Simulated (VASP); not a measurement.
# Mg2ZnS3 (P-4m2) in VASP: a series of runs

The runs below take Mg2ZnS3 through single point, relaxation of cell and atoms, with PBE.

Everything below comes from runs of VASP 6.6.1. Logs are shortened: lines on timing, memory, paths and dates and some standing lists are left out, and cuts for length are marked.

## Step 1: The cell of the first run

It takes space group P-4m2 (No. 115, tetragonal). Conventional cell: a = 3.531 Å, b = 3.531 Å, c = 10.953 Å, α = 90.00°, β = 90.00°, γ = 90.00°. Within 3.6 Å of Mg (site symmetry 2mm) lie 5 S at 2.52 to 2.57 Å and 8 Mg at 3.36 to 3.53 Å. Within 3.3 Å of Zn (site symmetry -4m2) lie 4 S at 2.50 Å. S (site symmetry 2mm) has 5 Mg at 2.52 to 2.57 Å within 3.3 Å. S (site symmetry -4m2) has 4 Zn at 2.50 Å within 3.3 Å.

The cell was generated, and may not be a known phase.

## Step 2: Single point, PBE

Input file INCAR:

```
PREC = Accurate ; ENCUT = 600
EDIFF = 1E-6 ; ISMEAR = 0
SIGMA = 0.15 ; LREAL = F
LASPH = T ; NELM = 120
ALGO = Normal ; ISIF = 2
LWAVE = F ; LCHARG = F
GGA = PE ; NBANDS = 26
GGA_COMPAT = F
```

Input file KPOINTS:

```
Automatic mesh
0
Gamma
  3 3 2
```

Input file POSCAR:

```
Mg2ZnS3
1.0
    3.5305575079      0.0000000000      0.0000000000
    0.0000000000      3.5305575079      0.0000000000
    0.0000000000      0.0000000000     10.9527746911
Mg Zn S
2 1 3
Direct
    0.5000000000      0.0000000000      0.6027289808
    0.0000000000      0.5000000000      0.3972710192
    0.5000000000      0.5000000000      0.0000000000
    0.5000000000      0.0000000000      0.3677550213
    0.0000000000      0.5000000000      0.6322449787
    0.0000000000      0.0000000000      0.0000000000
```

Potentials or basis: VASP PAW PBE potentials, release 64 (Mg, Zn, S).

Run with:

```bash
cat potpaw_PBE.64/Mg/POTCAR potpaw_PBE.64/Zn/POTCAR potpaw_PBE.64/S/POTCAR > POTCAR
mpirun -np 1 vasp_std > vasp.out
```

OUTCAR:

```text
PREC = Accurate
   ENCUT = 600
   EDIFF = 1E-6
   ISMEAR = 0
   LREAL = F
   LASPH = T
   NELM = 120
   ISIF = 2
   GGA = PE

 ion  position               nearest neighbor table
   1  0.500  0.000  0.603-   5 2.52   5 2.52   5 2.52   5 2.52   4 2.57   2 3.36   2 3.36   2 3.36
                             2 3.36
   2  0.000  0.500  0.397-   4 2.52   4 2.52   4 2.52   4 2.52   5 2.57   1 3.36   1 3.36   1 3.36
                             1 3.36
   3  0.500  0.500  0.000-   6 2.50   6 2.50   6 2.50   6 2.50
   4  0.500  0.000  0.368-   2 2.52   2 2.52   2 2.52   2 2.52   1 2.57
   5  0.000  0.500  0.632-   1 2.52   1 2.52   1 2.52   1 2.52   2 2.57
   6  0.000  0.000  0.000-   3 2.50   3 2.50   3 2.50   3 2.50

  LATTYP: Found a simple tetragonal cell.
 ALAT       =     3.5305575079
 C/A-ratio  =     3.1022790782

  Lattice vectors:

 A1 = (   3.5305575079,   0.0000000000,   0.0000000000)
 A2 = (   0.0000000000,   3.5305575079,   0.0000000000)
 A3 = (   0.0000000000,   0.0000000000,  10.9527746911)

Analysis of symmetry for initial positions (statically):
=====================================================================
 Subroutine PRICEL returns:
 Original cell was already a primitive cell.

 Routine SETGRP: Setting up the symmetry group for a
 simple tetragonal supercell.

 Subroutine GETGRP returns: Found  8 space group operations
 (whereof  8 operations were pure point group operations)
 out of a pool of 16 trial point group operations.

The static configuration has the point symmetry D_2d.

Analysis of symmetry for dynamics (positions and initial velocities):
=====================================================================
 Subroutine PRICEL returns:
 Original cell was already a primitive cell.

 Routine SETGRP: Setting up the symmetry group for a
 simple tetragonal supercell.

 Subroutine GETGRP returns: Found  8 space group operations
 (whereof  8 operations were pure point group operations)
 out of a pool of 16 trial point group operations.

The dynamic configuration has the point symmetry D_2d.

 Subroutine INISYM returns: Found  8 space group operations
 (whereof  8 operations are pure point group operations),
 and found     1 'primitive' translations

----------------------------------------------------------------------------------------

                                     Primitive cell

  volume of cell :     136.5245

  direct lattice vectors                    reciprocal lattice vectors
     3.530557508  0.000000000  0.000000000     0.283241385  0.000000000  0.000000000
     0.000000000  3.530557508  0.000000000     0.000000000  0.283241385  0.000000000
     0.000000000  0.000000000 10.952774691     0.000000000  0.000000000  0.091301066

  length of vectors
     3.530557508  3.530557508 10.952774691     0.283241385  0.283241385  0.091301066

  position of ions in fractional coordinates (direct lattice)
     0.500000000  0.000000000  0.602728981
     0.000000000  0.500000000  0.397271019
     0.500000000  0.500000000  0.000000000
     0.500000000  0.000000000  0.367755021
     0.000000000  0.500000000  0.632244979
     0.000000000  0.000000000  0.000000000

  ion indices of the primitive-cell ions
   primitive index   ion index
                 1           1
                 2           2
                 3           3
                 4           4
                 5           5
                 6           6

----------------------------------------------------------------------------------------

 KPOINTS: Automatic mesh

Automatic generation of k-mesh.
 Grid dimensions read from file:
 generate k-points for:    3    3    2

 Generating k-lattice:

  Cartesian coordinates                     Fractional coordinates (reciprocal lattice)
     0.094413795  0.000000000  0.000000000     0.333333333  0.000000000  0.000000000
     0.000000000  0.094413795  0.000000000     0.000000000  0.333333333  0.000000000
     0.000000000  0.000000000  0.045650533     0.000000000  0.000000000  0.500000000

  Length of vectors
     0.094413795  0.094413795  0.045650533

  Shift w.r.t. Gamma in fractional coordinates (k-lattice)
     0.000000000  0.000000000  0.000000000

 Subroutine IBZKPT returns following result:
 ===========================================

 Found      6 irreducible k-points:

 Following reciprocal coordinates:
            Coordinates               Weight
  0.000000  0.000000  0.000000      1.000000
  0.333333  0.000000  0.000000      4.000000
  0.333333  0.333333  0.000000      4.000000
  0.000000  0.000000  0.500000      1.000000
  0.333333  0.000000  0.500000      4.000000
  0.333333  0.333333  0.500000      4.000000
   k-points           NKPTS =      6   k-points in BZ     NKDIM =      6   number of bands    NBANDS=     26
   number of dos      NEDOS =    301   number of ions     NIONS =      6
   total plane-waves  NPLWV =  70560
   dimension x,y,z NGX =    28 NGY =   28 NGZ =   90
   dimension x,y,z NGXF=    56 NGYF=   56 NGZF=  180
   ions per type =               2   1   3
   NGX,Y,Z   is equivalent  to a cutoff of  13.18, 13.18, 13.66 a.u.
   NGXF,Y,Z  is equivalent  to a cutoff of  26.37, 26.37, 27.32 a.u.
 SYSTEM =  unknown system
   PREC   = accura    normal or accurate (medium, high low for compatibility)
   ISTART =      0    job   : 0-new  1-cont  2-samecut
   ICHARG =      2    charge: 1-file 2-atom 10-const
   ISPIN  =      1    spin polarized calculation?
   LNONCOLLINEAR =      F non collinear calculations
   LSORBIT =      F    spin-orbit coupling
   LASPH  =      T    aspherical Exc in radial PAW
   ENCUT  =  600.0 eV  44.10 Ry    6.64 a.u.   7.05  7.05 21.88*2*pi/ulx,y,z
   NELM   =    120;   NELMIN=  2; NELMDL= -5     # of ELM steps
   EDIFF  = 0.1E-05   stopping-criterion for ELM
   LREAL  =      F    real-space projection
   EDIFFG = 0.1E-04   stopping-criterion for IOM
   NSW    =      0    number of steps for IOM
   IBRION =     -1    ionic relax: 0-MD 1-quasi-New 2-CG
   NFREE  =      0    steps in history (QN), initial steepest desc. (CG)
   ISIF   =      2    stress and relaxation
   ISYM   =      2    0-nonsym 1-usesym 2-fastsym
   POTIM  = 0.5000    time-step for ionic-motion
   TEBEG  =    0.0;   TEEND  =   0.0 temperature during run
   PSTRESS=    0.0 pullay stress
   NELECT =      34.0000    total number of electrons
   NUPDOWN=      -1.0000    fix difference up-down
   EMIN   =  10.00;   EMAX   =-10.00  energy-range for DOS
   EFERMI =   0.00;   METHOD = LEGACY
   ISMEAR =     0;   SIGMA  =   0.15  broadening in eV -4-tet -1-fermi 0-gaus
   EFERMI_NEDOS =   21; number of points for ismear=-14 and -15
   IALGO  =     38    algorithm
   IMIX   =      4    mixing-type and parameters
     AMIX     =   0.40;   BMIX     =  1.00
     AMIX_MAG =   1.60;   BMIX_MAG =  1.00
  volume/ion in A,a.u.               =      22.75       153.55
  Fermi-wavevector in a.u.,A,eV,Ry     =   1.029985  1.946389 14.434000  1.060869
  Thomas-Fermi vector in A             =   2.164060
   LORBIT       =      0    0 simple, 1 ext, 2 COOP (PROOUT), +10 PAW based schemes
   GGA     = PE    functional components
   LHFCALC =     F    Hartree Fock is set to
   AEXX    =    0.0000 exact exchange contribution
   IVDW    =     0    specifies the selected vdW correction
   LEPSILON=     F    determine dielectric tensor
   LRPA    =     F    only Hartree local field effects (RPA)
 non-spin polarized calculation
 Gauss-broadening in eV      SIGMA  =   0.15
  energy-cutoff  :      600.00
  volume of cell :      136.52
 maximum number of plane-waves:      4566
   NGX = 15   NGY = 15   NGZ = 43

 number of electron      34.0000000 magnetization

 Free energy of the ion-electron system (eV)
  ---------------------------------------------------
  ext. energy  EPLUGINS =         0.00000000
  ---------------------------------------------------
  free energy    TOTEN  =       -21.62377412 eV

  energy without entropy =      -21.62376540  energy(sigma->0) =      -21.62376976

 E-fermi :   2.0825     XC(G=0):  -8.4823

 val. band max:        1.6329813923   @ k =   0.3333   0.0000   0.5000
 cond. band min:       2.4809035149   @ k =   0.0000   0.0000   0.0000
 fundamental gap:      0.8479221225
 Fermi energy:         2.0824546133

 k-point     1 :       0.0000    0.0000    0.0000
  band No.  band energies     occupation
      1     -10.8463      2.00000
      2     -10.7363      2.00000
      3     -10.0481      2.00000
      4      -4.9397      2.00000
      5      -4.8298      2.00000
      6      -4.8091      2.00000
[... 18 lines left out ...]
     25       8.8781      0.00000
     26      10.0736      0.00000

 k-point     2 :       0.3333    0.0000    0.0000
  band No.  band energies     occupation
      1     -10.1953      2.00000
      2     -10.0901      2.00000
      3      -9.7140      2.00000
      4      -5.1281      2.00000
      5      -5.0692      2.00000
      6      -4.9104      2.00000
[... 18 lines left out ...]
     25       9.1359      0.00000
     26       9.1600      0.00000

 k-point     3 :       0.3333    0.3333    0.0000
  band No.  band energies     occupation
      1      -9.7428      2.00000
      2      -9.6512      2.00000
      3      -9.3850      2.00000
      4      -5.0695      2.00000
      5      -4.8813      2.00000
      6      -4.8594      2.00000
[... 18 lines left out ...]
     25       9.4001      0.00000
     26       9.6555      0.00000

 k-point     4 :       0.0000    0.0000    0.5000
  band No.  band energies     occupation
      1     -10.8239      2.00000
      2     -10.7631      2.00000
      3     -10.0432      2.00000
      4      -4.9397      2.00000
      5      -4.8298      2.00000
      6      -4.8091      2.00000
[... 18 lines left out ...]
     25       8.8156      0.00000
     26      10.0309      0.00000

 k-point     5 :       0.3333    0.0000    0.5000
  band No.  band energies     occupation
      1     -10.1826      2.00000
      2     -10.1068      2.00000
      3      -9.7100      2.00000
      4      -5.1281      2.00000
      5      -5.0692      2.00000
      6      -4.9104      2.00000
[... 18 lines left out ...]
     25       9.1554      0.00000
     26       9.6428      0.00000

 k-point     6 :       0.3333    0.3333    0.5000
  band No.  band energies     occupation
      1      -9.7377      2.00000
      2      -9.6582      2.00000
      3      -9.3830      2.00000
      4      -5.0695      2.00000
      5      -4.8813      2.00000
      6      -4.8594      2.00000
[... 18 lines left out ...]
     25       9.8067      0.00000
     26      10.7601      0.00000

------------------------ aborting loop because EDIFF is reached ----------------------------------------

  FORCE on cell =-STRESS in cart. coord.  units (eV):
  Direction    XX          YY          ZZ          XY          YZ          ZX
  --------------------------------------------------------------------------------------
  -------------------------------------------------------------------------------------
  Total       -0.0233548     -0.0233548      0.1482494      0.0000000      0.0000000      0.0000000
  in kB       -0.2740797     -0.2740797      1.7397740      0.0000000      0.0000000      0.0000000
  external PRESSURE =       0.3972049 kB  Pullay stress =       0.0000000 kB

 VOLUME and BASIS-vectors are now :
 -----------------------------------------------------------------------------
  energy-cutoff  :      600.00
  volume of cell :      136.52
      direct lattice vectors                 reciprocal lattice vectors
     3.530557508  0.000000000  0.000000000     0.283241385  0.000000000  0.000000000
     0.000000000  3.530557508  0.000000000     0.000000000  0.283241385  0.000000000
     0.000000000  0.000000000 10.952774691     0.000000000  0.000000000  0.091301066

 POSITION                                       TOTAL-FORCE (eV/Angst)
 -----------------------------------------------------------------------------------
      1.76528      0.00000      6.60155        -0.000000     -0.000000     -0.003300
      0.00000      1.76528      4.35122         0.000000     -0.000000      0.003300
      1.76528      1.76528      0.00000        -0.000000      0.000000      0.000000
      1.76528      0.00000      4.02794        -0.000000     -0.000000      0.000864
      0.00000      1.76528      6.92484        -0.000000     -0.000000     -0.000864
      0.00000      0.00000      0.00000         0.000000     -0.000000      0.000000
 -----------------------------------------------------------------------------------
    total drift:                                0.000000      0.000000     -0.000000

  FREE ENERGIE OF THE ION-ELECTRON SYSTEM (eV)
  ---------------------------------------------------
  free  energy   TOTEN  =       -21.6237741231 eV

  energy  without entropy=      -21.6237654014  energy(sigma->0) =      -21.62376976
```

Wall time 33 s (1 thread of Intel Xeon 8481C, shared host); peak memory 0.25 GiB.

Results:

| Property | Result |
| --- | --- |
| Free energy | -21.6238 eV |
| Pressure | 0.0 GPa |
| Largest force | 0.003 eV/Å |
| Band gap on the k mesh | 0.85 eV (least direct gap 1.29 eV) |

Forces on the atoms (eV/Å):
```
Mg   0.000  0.000 -0.003
Mg   0.000  0.000  0.003
Zn   0.000  0.000  0.000
S    0.000  0.000  0.001
S    0.000  0.000 -0.001
S    0.000  0.000  0.000
```

Caveat: the k points lie up to 0.59 Å⁻¹ apart.

## Step 3: Single point, PBE

This run uses another cell than the first one, of 21.35 Å³/atom.

Input file INCAR:

```
SYSTEM = Mg2ZnS3
PREC = Accurate ; ENCUT = 600
EDIFF = 1E-6 ; ISMEAR = 0
SIGMA = 0.15 ; LREAL = .FALSE.
LASPH = .TRUE. ; NELM = 120
ALGO = Normal ; ISIF = 2
LWAVE = .FALSE. ; LCHARG = .FALSE.
GGA = PE ; NBANDS = 26
GGA_COMPAT = .FALSE.
```

Input file KPOINTS:

```
regular mesh
0
G
  3 3 2
  0 0 0
```

Input file POSCAR:

```
Mg2ZnS3
1.0
    3.5362400757      0.0000000000      0.0000000000
    0.0000000000      3.5362400757      0.0000000000
    0.0000000000      0.0000000000     10.2447488469
Mg Zn S
2 1 3
Direct
    0.0000000000      0.5000000000      0.6104110631
    0.5000000000      0.0000000000      0.3895889369
    0.0000000000      0.0000000000      0.0000000000
    0.0000000000      0.5000000000      0.3595537404
    0.5000000000      0.0000000000      0.6404462596
    0.5000000000      0.5000000000      0.0000000000
```

Potentials or basis: VASP PAW PBE potentials, release 64 (Mg, Zn, S).

Run with:

```bash
cat potpaw_PBE.64/Mg/POTCAR potpaw_PBE.64/Zn/POTCAR potpaw_PBE.64/S/POTCAR > POTCAR
mpirun -np 1 vasp_std > vasp.out
```

Wall time 32 s (1 thread of Intel Xeon 8481C, shared host); peak memory 0.25 GiB.

The run converged. Its results:

| Property | Result |
| --- | --- |
| Free energy | -21.5991 eV |
| Pressure | 0.1 GPa |
| Largest force | 0.017 eV/Å |
| Band gap on the k mesh | 0.82 eV (least direct gap 1.27 eV) |

Forces in eV/Å, atoms in the order of the input:
```
Mg   0.000  0.000 -0.013
Mg   0.000  0.000  0.013
Zn   0.000  0.000  0.000
S    0.000  0.000  0.017
S    0.000  0.000 -0.017
S    0.000  0.000  0.000
```

Stress tensor (GPa, compression positive):
```
-0.14  0.00  0.00
 0.00 -0.14  0.00
 0.00  0.00  0.69
```

Levels at points of the mesh, in eV from the valence-band top:
```csv
k point,band 13,band 14,band 15,band 16,band 17,band 18,band 19,band 20,band 21,band 22
"(0.00, 0.00, 0.00)",-1.05,-1.05,-0.58,-0.44,-0.44,0.82,3.59,4.08,4.87,5.79
"(0.00, 0.00, 0.50)",-1.14,-1.13,-1.13,-0.43,-0.43,0.99,3.72,4.09,4.84,6.22
```

Caveat: the k points lie up to 0.59 Å⁻¹ apart.

## Step 4: Relaxation of cell and atoms, PBE

This run uses another cell than the first one, of 20.14 Å³/atom.

Input file INCAR:

```
ALGO = Normal
EDIFF = 1E-7
EDIFFG = -0.08
ENCUT = 600
GGA = PE
GGA_COMPAT = False
IBRION = 2
ISIF = 3
ISMEAR = 0
LASPH = True
LCHARG = False
LREAL = False
LWAVE = False
NELM = 120
NELMIN = 4
NSW = 36
PREC = Accurate
SIGMA = 0.15
```

Input file KPOINTS:

```
k-points
0
Gamma
  3 3 2
```

Input file POSCAR:

```
Mg2ZnS3
1.0
    3.7995223200      0.0000000000      0.0000000000
    0.0000000000      3.7995223200      0.0000000000
    0.0000000000      0.0000000000      8.3707044000
Mg Zn S
2 1 3
Direct
    0.0000000000      0.5000000000      0.7315000300
    0.5000000000      0.0000000000      0.2684999700
    0.0000000000      0.0000000000      0.0000000000
    0.0000000000      0.5000000000      0.3835000100
    0.5000000000      0.0000000000      0.6164999900
    0.5000000000      0.5000000000      0.0000000000
```

Run with:

```bash
cat potpaw_PBE.64/Mg/POTCAR potpaw_PBE.64/Zn/POTCAR potpaw_PBE.64/S/POTCAR > POTCAR
mpirun -np 1 vasp_std > vasp.out
```

Run time: 6.3 min. Hardware: 1 thread of Intel Xeon 8481C, shared host; peak memory 0.25 GiB.

It converged, with:

| Quantity | Value |
| --- | --- |
| Free energy | -21.6097 eV |
| Relaxed volume | 22.07 Å³/atom |
| Relaxed cell | a = 3.532 Å, b = 3.532 Å, c = 10.611 Å, α = 90.00°, β = 90.00°, γ = 90.00° |
| Space group after relaxing (to 0.1 Å) | P-4m2 (No. 115) |
| Energy gained by relaxing | 442.7 meV/atom |
| Ionic steps | 16 |
| Pressure after relaxing | 0.2 GPa |
| Largest force after relaxing | 0.078 eV/Å |
| Band gap on the k mesh | 0.84 eV (least direct gap 1.25 eV) |

Forces on the atoms (eV/Å):
```
Mg   0.000  0.000 -0.004
Mg   0.000  0.000  0.004
Zn   0.000  0.000  0.000
S    0.000  0.000 -0.078
S    0.000  0.000  0.078
S    0.000  0.000  0.000
```

Stress tensor (GPa, compression positive):
```
0.04 0.00 0.00
0.00 0.04 0.00
0.00 0.00 0.57
```

The path:
| step | energy change (eV) | largest force (eV/Å) | pressure (GPa) | volume (Å³) |
| --- | --- | --- | --- | --- |
| 1 | 0.0000 | 1.4418 | -6.60 | 120.84 |
| 2 | -0.6139 | 1.4484 | -0.42 | 106.91 |
| 3 | -0.6745 | 1.3982 | 3.51 | 101.54 |
| 4 | -1.0584 | 1.2246 | 3.81 | 101.66 |
| 5 | -1.8243 | 0.4635 | 5.22 | 102.03 |
| 6 | -1.8772 | 0.4413 | 5.70 | 102.18 |
| 7 | -2.0702 | 0.8711 | -3.71 | 119.47 |
| 8 | -2.1129 | 0.7316 | -1.38 | 113.85 |
| 9 | -2.3785 | 0.5687 | -0.31 | 115.52 |
| 10 | -2.4774 | 0.3839 | 2.41 | 116.80 |
| 11 | -2.5861 | 0.3571 | -0.33 | 126.42 |
| 12 | -2.5973 | 0.3630 | -1.10 | 130.03 |
| 13 | -2.6450 | 0.1420 | 0.18 | 130.26 |
| 14 | -2.6499 | 0.0744 | 0.75 | 130.35 |
| 15 | -2.6525 | 0.1330 | -0.14 | 133.97 |
| 16 | -2.6559 | 0.0779 | 0.22 | 132.40 |

Final structure:
```xyz
6
Lattice="3.5325 0.0000 0.0000 0.0000 3.5325 0.0000 0.0000 0.0000 10.6107" Properties=species:S:1:pos:R:3 pbc="T T T"
Mg    0.0000    1.7662    6.4351
Mg    1.7662    0.0000    4.1755
Zn    0.0000    0.0000    0.0000
S     0.0000    1.7662    3.8750
S     1.7662    0.0000    6.7357
S     1.7662    1.7662    0.0000
```

Levels at points of the mesh, in eV from the valence-band top:
| k point | band 13 | band 14 | band 15 | band 16 | band 17 | band 18 | band 19 | band 20 | band 21 |
| --- | --- | --- | --- | --- | --- | --- | --- | --- | --- |
| (0.00, 0.00, 0.00) | -1.07 | -1.07 | -0.73 | -0.41 | -0.41 | 0.84 | 3.58 | 4.15 | 4.89 |
| (0.00, 0.00, 0.50) | -1.13 | -1.10 | -1.10 | -0.40 | -0.40 | 0.97 | 3.70 | 4.16 | 4.87 |

Caveat: the k points lie up to 0.59 Å⁻¹ apart in the final cell; a cell axis changed by over 15 % at a fixed basis, so the end point is rough; the relaxation stopped at a loose force limit of 0.08 eV/Å, so its end isn't a converged minimum.

## Step 5: The runs side by side

```csv
task,cell,gap on the mesh (eV),pressure (GPa),largest force (eV/Å)
single point,"a = 3.531, b = 3.531, c = 10.953 Å, 6 atoms, atomic positions A",0.85,0.0,-
single point,"a = 3.536, b = 3.536, c = 10.245 Å, 6 atoms, atomic positions B",0.82,0.1,0.02
relaxation of cell and atoms,"relaxed from a = 3.800, b = 3.800, c = 8.371 Å, 6 atoms, atomic positions C",0.84,0.2,0.08
```

Alike in all rows: level PBE; potentials or basis VASP PAW PBE potentials, release 64 (Mg, Zn, S); no spin polarisation; k mesh 3 × 3 × 2; cutoff (eV) 600; smearing gaussian 0.15 eV.

Caveats: all runs use coarse meshes; a cell axis changed by over 15 % at a fixed basis, so the end point is rough (at least some runs); the relaxation stopped at a loose force limit of 0.08 eV/Å, so its end isn't a converged minimum (at least some runs).

Total energies depend on the potentials used, so only differences within one code and one set of settings carry meaning.
